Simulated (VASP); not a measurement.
# PrBe3Si (P6/mmm) in VASP: single point with PBE

Aim: the single point of PrBe3Si with PBE.

Program: VASP 6.6.1. These are calculated values, not measurements. Logs are shortened: lines on timing, memory, paths and dates and some standing lists are left out, and cuts for length are marked.

### Step 1. The cell of the first run

The structure is hexagonal, space group P6/mmm (No. 191). Conventional cell: a = 5.429 Å, b = 5.429 Å, c = 5.849 Å, α = 90.00°, β = 90.00°, γ = 120.00°. Within 3.9 Å of Pr (site symmetry 6/mmm) lie 2 Pr at 2.92 Å and 12 Be at 2.95 Å. Pr (site symmetry 6/mmm) has 2 Pr at 2.92 Å and 6 Si at 3.13 Å and 12 Be at 3.24 Å within 3.9 Å. Within 3.1 Å of Be (site symmetry 2mm) lie 5 Be at 2.31 to 2.71 Å and 2 Si at 2.36 Å and 2 Pr at 2.95 Å. Si (site symmetry -6m2) has 6 Be at 2.36 Å and 3 Pr at 3.13 Å and 3 Si at 3.13 Å within 3.2 Å.

The cell was generated, and may not be a known phase.

### Step 2. Single point, PBE

INCAR reads:

```
SYSTEM = PrBe3Si
PREC     = Accurate       ! precision mode
ENCUT    = 600            ! plane-wave cutoff, eV
EDIFF    = 1E-6           ! SCF threshold, eV
ISMEAR   = 0              ! smearing method
SIGMA    = 0.2            ! smearing width, eV
LREAL    = .FALSE.        ! projectors in reciprocal space
LASPH    = .TRUE.         ! aspherical terms in the spheres
NELM     = 200            ! most SCF steps
ALGO     = Normal         ! electronic algorithm
ISIF     = 2              ! what is computed and relaxed
LWAVE    = .FALSE.        ! write WAVECAR
LCHARG   = .FALSE.        ! write CHGCAR
GGA      = PE             ! functional
NBANDS   = 34             ! bands
GGA_COMPAT= .FALSE.      
LMAXMIX  = 6              ! l up to which the mixer works
```

KPOINTS reads:

```
regular mesh
0
G
  4 4 3
  0 0 0
```

POSCAR reads:

```
PrBe3Si
1.0
    5.4292542822      0.0000000000      0.0000000000
   -2.7146271411      4.7018721320      0.0000000000
    0.0000000000      0.0000000000      5.8487954790
Pr Be Si
2 6 2
Direct
    0.0000000000      0.0000000000      0.0000000000
    0.0000000000      0.0000000000      0.5000000000
    0.5000000000      0.0000000000      0.1973621532
    0.5000000000      0.5000000000      0.1973621532
    0.0000000000      0.5000000000      0.1973621532
    0.0000000000      0.5000000000      0.8026378468
    0.5000000000      0.5000000000      0.8026378468
    0.5000000000      0.0000000000      0.8026378468
    0.3333333333      0.6666666667      0.5000000000
    0.6666666667      0.3333333333      0.5000000000
```

Potentials or basis: VASP PAW PBE potentials, release 64 (Pr, Be, Si).

Run with:

```bash
$ cat potpaw_PBE.64/Pr/POTCAR potpaw_PBE.64/Be/POTCAR potpaw_PBE.64/Si/POTCAR > POTCAR
$ mpirun -np 1 vasp_std > vasp.out
```

OUTCAR:

```text
SYSTEM = PrBe3Si
   PREC = Accurate
   ENCUT = 600
   EDIFF = 1E-6
   ISMEAR = 0
   LREAL = .FALSE.
   LASPH = .TRUE.
   NELM = 200
   ISIF = 2
   GGA = PE

 ion  position               nearest neighbor table
   1  0.000  0.000  0.000-   2 2.92   2 2.92   8 2.95   3 2.95   3 2.95   8 2.95   4 2.95   5 2.95
                             5 2.95   6 2.95   6 2.95   7 2.95   4 2.95   7 2.95
   2  0.000  0.000  0.500-   1 2.92   1 2.92  10 3.13   9 3.13  10 3.13   9 3.13  10 3.13   9 3.13

   3  0.500  0.000  0.197-   8 2.31   9 2.36  10 2.36   1 2.95   1 2.95
   4  0.500  0.500  0.197-   7 2.31   9 2.36  10 2.36   1 2.95   1 2.95
   5  0.000  0.500  0.197-   6 2.31   9 2.36  10 2.36   1 2.95   1 2.95
   6  0.000  0.500  0.803-   5 2.31   9 2.36  10 2.36   1 2.95   1 2.95
   7  0.500  0.500  0.803-   4 2.31   9 2.36  10 2.36   1 2.95   1 2.95
   8  0.500  0.000  0.803-   3 2.31   9 2.36  10 2.36   1 2.95   1 2.95
   9  0.333  0.667  0.500-   5 2.36   6 2.36   3 2.36   8 2.36   7 2.36   4 2.36   2 3.13  10 3.13
                            10 3.13   2 3.13   2 3.13  10 3.13
  10  0.667  0.333  0.500-   5 2.36   6 2.36   3 2.36   8 2.36   7 2.36   4 2.36   9 3.13   2 3.13
                             9 3.13   2 3.13   2 3.13   9 3.13

  LATTYP: Found a hexagonal cell.
 ALAT       =     5.4292542822
 C/A-ratio  =     1.0772741844

  Lattice vectors:

 A1 = (   5.4292542822,   0.0000000000,   0.0000000000)
 A2 = (  -2.7146271411,   4.7018721320,   0.0000000000)
 A3 = (   0.0000000000,   0.0000000000,   5.8487954790)

Analysis of symmetry for initial positions (statically):
=====================================================================
 Subroutine PRICEL returns:
 Original cell was already a primitive cell.

 Routine SETGRP: Setting up the symmetry group for a
 hexagonal supercell.

 Subroutine GETGRP returns: Found 24 space group operations
 (whereof 24 operations were pure point group operations)
 out of a pool of 24 trial point group operations.

The static configuration has the point symmetry D_6h.

Analysis of symmetry for dynamics (positions and initial velocities):
=====================================================================
 Subroutine PRICEL returns:
 Original cell was already a primitive cell.

 Routine SETGRP: Setting up the symmetry group for a
 hexagonal supercell.

 Subroutine GETGRP returns: Found 24 space group operations
 (whereof 24 operations were pure point group operations)
 out of a pool of 24 trial point group operations.

The dynamic configuration has the point symmetry D_6h.

 Subroutine INISYM returns: Found 24 space group operations
 (whereof 24 operations are pure point group operations),
 and found     1 'primitive' translations

----------------------------------------------------------------------------------------

                                     Primitive cell

  volume of cell :     149.3061

  direct lattice vectors                    reciprocal lattice vectors
     5.429254282  0.000000000  0.000000000     0.184187358  0.106340620  0.000000000
    -2.714627141  4.701872132  0.000000000     0.000000000  0.212681241  0.000000000
     0.000000000  0.000000000  5.848795479     0.000000000  0.000000000  0.170975375

  length of vectors
     5.429254282  5.429254282  5.848795479     0.212681241  0.212681241  0.170975375

  position of ions in fractional coordinates (direct lattice)
     0.000000000  0.000000000  0.000000000
     0.000000000  0.000000000  0.500000000
     0.500000000  0.000000000  0.197362153
     0.500000000  0.500000000  0.197362153
     0.000000000  0.500000000  0.197362153
     0.000000000  0.500000000  0.802637847
     0.500000000  0.500000000  0.802637847
     0.500000000  0.000000000  0.802637847
     0.333333333  0.666666667  0.500000000
     0.666666667  0.333333333  0.500000000

  ion indices of the primitive-cell ions
   primitive index   ion index
                 1           1
                 2           2
                 3           3
                 4           4
                 5           5
                 6           6
                 7           7
                 8           8
                 9           9
                10          10

----------------------------------------------------------------------------------------

 KPOINTS: regular mesh

Automatic generation of k-mesh.
 Grid dimensions read from file:
 generate k-points for:    4    4    3

 Generating k-lattice:

  Cartesian coordinates                     Fractional coordinates (reciprocal lattice)
     0.046046839  0.026585155  0.000000000     0.250000000  0.000000000  0.000000000
     0.000000000  0.053170310  0.000000000     0.000000000  0.250000000  0.000000000
     0.000000000  0.000000000  0.056991792     0.000000000  0.000000000  0.333333333

  Length of vectors
     0.053170310  0.053170310  0.056991792

  Shift w.r.t. Gamma in fractional coordinates (k-lattice)
     0.000000000  0.000000000  0.000000000

 Subroutine IBZKPT returns following result:
 ===========================================

 Found      8 irreducible k-points:

 Following reciprocal coordinates:
            Coordinates               Weight
  0.000000  0.000000  0.000000      1.000000
  0.250000  0.000000  0.000000      6.000000
  0.500000  0.000000  0.000000      3.000000
  0.250000  0.250000  0.000000      6.000000
  0.000000  0.000000  0.333333      2.000000
  0.250000  0.000000  0.333333     12.000000
  0.500000  0.000000  0.333333      6.000000
  0.250000  0.250000  0.333333     12.000000
   k-points           NKPTS =      8   k-points in BZ     NKDIM =      8   number of bands    NBANDS=     34
   number of dos      NEDOS =    301   number of ions     NIONS =     10
   total plane-waves  NPLWV = 110592
   dimension x,y,z NGX =    48 NGY =   48 NGZ =   48
   dimension x,y,z NGXF=    96 NGYF=   96 NGZF=   96
   ions per type =               2   6   2
   NGX,Y,Z   is equivalent  to a cutoff of  14.70, 14.70, 13.64 a.u.
   NGXF,Y,Z  is equivalent  to a cutoff of  29.40, 29.40, 27.29 a.u.
 SYSTEM =  PrBe3Si
   PREC   = accura    normal or accurate (medium, high low for compatibility)
   ISTART =      0    job   : 0-new  1-cont  2-samecut
   ICHARG =      2    charge: 1-file 2-atom 10-const
   ISPIN  =      1    spin polarized calculation?
   LNONCOLLINEAR =      F non collinear calculations
   LSORBIT =      F    spin-orbit coupling
   LASPH  =      T    aspherical Exc in radial PAW
   ENCUT  =  600.0 eV  44.10 Ry    6.64 a.u.  10.84 10.84 11.68*2*pi/ulx,y,z
   NELM   =    200;   NELMIN=  2; NELMDL= -5     # of ELM steps
   EDIFF  = 0.1E-05   stopping-criterion for ELM
   LREAL  =      F    real-space projection
   EDIFFG = 0.1E-04   stopping-criterion for IOM
   NSW    =      0    number of steps for IOM
   IBRION =     -1    ionic relax: 0-MD 1-quasi-New 2-CG
   NFREE  =      0    steps in history (QN), initial steepest desc. (CG)
   ISIF   =      2    stress and relaxation
   ISYM   =      2    0-nonsym 1-usesym 2-fastsym
   POTIM  = 0.5000    time-step for ionic-motion
   TEBEG  =    0.0;   TEEND  =   0.0 temperature during run
   PSTRESS=    0.0 pullay stress
   NELECT =      46.0000    total number of electrons
   NUPDOWN=      -1.0000    fix difference up-down
   EMIN   =  10.00;   EMAX   =-10.00  energy-range for DOS
   EFERMI =   0.00;   METHOD = LEGACY
   ISMEAR =     0;   SIGMA  =   0.20  broadening in eV -4-tet -1-fermi 0-gaus
   EFERMI_NEDOS =   21; number of points for ismear=-14 and -15
   IALGO  =     38    algorithm
   IMIX   =      4    mixing-type and parameters
     AMIX     =   0.40;   BMIX     =  1.00
     AMIX_MAG =   1.60;   BMIX_MAG =  1.00
  volume/ion in A,a.u.               =      14.93       100.76
  Fermi-wavevector in a.u.,A,eV,Ry     =   1.105694  2.089459 16.633929  1.222559
  Thomas-Fermi vector in A             =   2.242185
   LORBIT       =      0    0 simple, 1 ext, 2 COOP (PROOUT), +10 PAW based schemes
   GGA     = PE    functional components
   LHFCALC =     F    Hartree Fock is set to
   AEXX    =    0.0000 exact exchange contribution
   IVDW    =     0    specifies the selected vdW correction
   LEPSILON=     F    determine dielectric tensor
   LRPA    =     F    only Hartree local field effects (RPA)
 non-spin polarized calculation
 Gauss-broadening in eV      SIGMA  =   0.20
  energy-cutoff  :      600.00
  volume of cell :      149.31
 maximum number of plane-waves:      5016
 NGX is ok and might be reduce to    48

 number of electron      46.0000002 magnetization

 Free energy of the ion-electron system (eV)
  ---------------------------------------------------
  ext. energy  EPLUGINS =         0.00000000
  ---------------------------------------------------
  free energy    TOTEN  =       -42.42470495 eV

  energy without entropy =      -42.01272885  energy(sigma->0) =      -42.21871690

 E-fermi :   6.3502     XC(G=0): -10.4274

 val. band max:        6.3089789240   @ k =   0.2500   0.0000   0.3333
 cond. band min:       6.3811147348   @ k =   0.2500   0.2500   0.3333
 fundamental gap:      0.0721358108
 Fermi energy:         6.3501980457

 k-point     1 :       0.0000    0.0000    0.0000
  band No.  band energies     occupation
      1     -29.2384      2.00000
      2     -28.6867      2.00000
      3     -12.8909      2.00000
      4     -11.3290      2.00000
      5     -11.3290      2.00000
      6     -10.7429      2.00000
[... 26 lines left out ...]
     33       6.9010      0.00010
     34       7.0274      0.00000

 k-point     2 :       0.2500    0.0000    0.0000
  band No.  band energies     occupation
      1     -29.2380      2.00000
      2     -28.6864      2.00000
      3     -12.8894      2.00000
      4     -11.3647      2.00000
      5     -11.3351      2.00000
      6     -10.7650      2.00000
[... 26 lines left out ...]
     33       6.9238      0.00005
     34       7.0472      0.00000

 k-point     3 :       0.5000    0.0000    0.0000
  band No.  band energies     occupation
      1     -29.2377      2.00000
      2     -28.6860      2.00000
      3     -12.8879      2.00000
      4     -11.3997      2.00000
      5     -11.3412      2.00000
      6     -10.7863      2.00000
[... 26 lines left out ...]
     33       7.1569      0.00000
     34       7.2627      0.00000

 k-point     4 :       0.2500    0.2500    0.0000
  band No.  band energies     occupation
      1     -29.2377      2.00000
      2     -28.6860      2.00000
      3     -12.8879      2.00000
      4     -11.3852      2.00000
      5     -11.3559      2.00000
      6     -10.7782      2.00000
[... 26 lines left out ...]
     33       7.0250      0.00000
     34       7.1655      0.00000

 k-point     5 :       0.0000    0.0000    0.3333
  band No.  band energies     occupation
      1     -29.1091      2.00000
      2     -28.8332      2.00000
      3     -12.1466      2.00000
      4     -11.1948      2.00000
      5     -11.1948      2.00000
      6     -10.8950      2.00000
[... 26 lines left out ...]
     33       6.8732      0.00022
     34       6.8815      0.00017

 k-point     6 :       0.2500    0.0000    0.3333
  band No.  band energies     occupation
      1     -29.1087      2.00000
      2     -28.8329      2.00000
      3     -12.1450      2.00000
      4     -11.2302      2.00000
      5     -11.2011      2.00000
      6     -10.9181      2.00000
[... 26 lines left out ...]
     33       6.8635      0.00028
     34       6.8687      0.00025

 k-point     7 :       0.5000    0.0000    0.3333
  band No.  band energies     occupation
      1     -29.1084      2.00000
      2     -28.8325      2.00000
      3     -12.1435      2.00000
      4     -11.2654      2.00000
      5     -11.2075      2.00000
      6     -10.9399      2.00000
[... 26 lines left out ...]
     33       6.8997      0.00010
     34       7.4772      0.00000

 k-point     8 :       0.2500    0.2500    0.3333
  band No.  band energies     occupation
      1     -29.1083      2.00000
      2     -28.8325      2.00000
      3     -12.1435      2.00000
      4     -11.2509      2.00000
      5     -11.2218      2.00000
      6     -10.9314      2.00000
[... 26 lines left out ...]
     33       6.9544      0.00002
     34       7.1390      0.00000

------------------------ aborting loop because EDIFF is reached ----------------------------------------

  FORCE on cell =-STRESS in cart. coord.  units (eV):
  Direction    XX          YY          ZZ          XY          YZ          ZX
  --------------------------------------------------------------------------------------
  -------------------------------------------------------------------------------------
  Total       -5.3429521     -5.3429521     -6.6230384      0.0000000      0.0000000      0.0000000
  in kB      -57.3342893    -57.3342893    -71.0706725      0.0000000      0.0000000      0.0000000
  external PRESSURE =     -61.9130837 kB  Pullay stress =       0.0000000 kB

 VOLUME and BASIS-vectors are now :
 -----------------------------------------------------------------------------
  energy-cutoff  :      600.00
  volume of cell :      149.31
      direct lattice vectors                 reciprocal lattice vectors
     5.429254282  0.000000000  0.000000000     0.184187358  0.106340620  0.000000000
    -2.714627141  4.701872132  0.000000000     0.000000000  0.212681241  0.000000000
     0.000000000  0.000000000  5.848795479     0.000000000  0.000000000  0.170975375

 POSITION                                       TOTAL-FORCE (eV/Angst)
 -----------------------------------------------------------------------------------
      0.00000      0.00000      0.00000         0.000000     -0.000000      0.000000
      0.00000      0.00000      2.92440         0.000000     -0.000000      0.000000
      2.71463      0.00000      1.15433         0.000000     -0.000000      0.086298
      1.35731      2.35094      1.15433        -0.000000      0.000000      0.086298
     -1.35731      2.35094      1.15433         0.000000     -0.000000      0.086298
     -1.35731      2.35094      4.69446         0.000000      0.000000     -0.086298
      1.35731      2.35094      4.69446         0.000000      0.000000     -0.086298
      2.71463      0.00000      4.69446         0.000000     -0.000000     -0.086298
     -0.00000      3.13458      2.92440         0.000000      0.000000      0.000000
      2.71463      1.56729      2.92440        -0.000000     -0.000000     -0.000000
 -----------------------------------------------------------------------------------
    total drift:                                0.000000     -0.000000      0.000000

  FREE ENERGIE OF THE ION-ELECTRON SYSTEM (eV)
  ---------------------------------------------------
  free  energy   TOTEN  =       -42.4247049486 eV

  energy  without entropy=      -42.0127288520  energy(sigma->0) =      -42.21871690
```

It took 8.2 min on 1 thread of Intel Xeon (Emerald Rapids), shared host; peak memory 0.35 GiB.

Results:

```yaml
Free_energy: -42.4247 eV
Pressure: -6.2 GPa
Largest_force: 0.086 eV/Å
Band_gap_on_the_k_mesh: zero (bands 23 and 24 overlap by 0.37 eV)
```

Forces in eV/Å, atoms in the order of the input:
```
Pr   0.000  0.000  0.000
Pr   0.000  0.000  0.000
Be   0.000  0.000  0.086
Be   0.000  0.000  0.086
Be   0.000  0.000  0.086
Be   0.000  0.000 -0.086
Be   0.000  0.000 -0.086
Be   0.000  0.000 -0.086
Si   0.000  0.000  0.000
Si   0.000  0.000  0.000
```

Stress tensor (GPa, compression positive):
```
-5.73  0.00  0.00
 0.00 -5.73  0.00
 0.00  0.00 -7.11
```

Caveat: the cell stands under tension; spin-orbit coupling is left out, which moves the levels of the heavy elements; semilocal functionals describe open f shells poorly, which spoils levels, moments and volumes.

The gap in the log of VASP goes by the Fermi energy; the results here count the filled bands.